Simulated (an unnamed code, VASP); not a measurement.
**H2Os: VASP beside the unnamed code**

INCAR

```
ALGO     = Normal         # electronic algorithm
EDIFF    = 1E-6           # SCF threshold, eV
EDIFFG   = -0.01          # ionic threshold
ENCUT    = 600            # plane-wave cutoff, eV
GGA      = PE             # functional
IBRION   = 2              # ionic algorithm
ISIF     = 3              # what is computed and relaxed
ISMEAR   = 0              # smearing method
LASPH    = True           # aspherical terms in the spheres
LCHARG   = False          # write CHGCAR
LREAL    = False          # projectors in reciprocal space
LWAVE    = False          # write WAVECAR
NELM     = 80             # most SCF steps
NSW      = 100            # ionic steps
PREC     = Accurate       # precision mode
SIGMA    = 0.1            # smearing width, eV
```

Contents of KPOINTS:

```
k-points
0
Gamma
  16 16 18
```

File POSCAR:

```
H2Os
1.0
    1.8099708155     -2.4378256614      0.0000000000
    1.8099708155      2.4378256614      0.0000000000
    0.0000000000      0.0000000000      2.5981579021
H Os
2 1
Direct
    0.8620182028      0.1379817972      0.5000000000
    0.1379817972      0.8620182028      0.5000000000
    0.5000000000      0.5000000000      0.5000000000
```

Input for the unnamed code:

```yaml
crystal:
  lattice:
    - [1.8099708155, -2.4378256614, 0.0]
    - [1.8099708155, 2.4378256614, 0.0]
    - [0.0, 0.0, 2.5981579021]
  atoms:
    - { symbol: H, position: [0.8620182028, 0.1379817972, 0.5] }
    - { symbol: H, position: [0.1379817972, 0.8620182028, 0.5] }
    - { symbol: Os, position: [0.5, 0.5, 0.5] }
basis:
  ecutwfc: 420
kpoints:
  mp_grid: { grid: [16, 16, 18] }
hamiltonian:
  xc: pbe
scf:
  occupations: { method: gaussian, width: 0.1 }
output:
  forces: true
  stress: true
  eigenvalues: true
  write_density: true
  write_potential: true
  elf: true
  volumetric_format: npy
relax:
  adjacent_minimum: "off"
  f_tol: 0.01
  max_steps: 80
  cell: { stress_tol: 0.05 }
```

Alike in both runs: task relaxation of cell and atoms; functional PBE; k mesh 16 × 16 × 18; occupations gaussian, width 0.1 eV; no spin polarisation.

|  | VASP | unnamed code |
| --- | --- | --- |
| version | VASP 6.6.1 | unnamed code |
| potentials or method | VASP PAW PBE potentials, release 64 (H, Os) | scalar-relativistic, plane waves, PAW |
| plane-wave cutoff (eV) | 600 | 420 |
| valence electrons in the cell | 10 | 18 |

|  | VASP | unnamed code | unnamed code less VASP |
| --- | --- | --- | --- |
| gap on the k mesh at the Fermi level, each at its own relaxed structure (eV) | none | none | - |
| relaxed volume (Å³/atom) | 7.64 | 7.61 | -0.023 |
| relaxed length of the cell vector where the two differ most in proportion (Å) | 3.054 | 3.048 | -0.0054 |

A gap of «none» marks a metal or a gap that the smearing closes. VASP's potentials hold 10 valence electrons a cell and the unnamed code's 18, so a difference there can come from the potentials and not from the codes.

Neither program's run includes spin-orbit coupling.

Time and hardware:

|  | VASP | unnamed code |
| --- | --- | --- |
| wall time | not given | 165 s |
| run on | 1 core | 1 thread |
| processor | Intel Xeon 8259CL | Arm Neoverse N1 |
| launch command | `mpirun -np 1 vasp_std > vasp.out` | `dft run input.yaml --threads 1 --pin off --max-ram 2560MiB --backend cpu --events-out ev --progress --plain --runs-dir out` |

Each time is that of a single run on a shared host, so it is rough. The unnamed code's time covers its whole relaxation, of 7 steps. The unnamed code was a development build. These times show the scale of the cost.
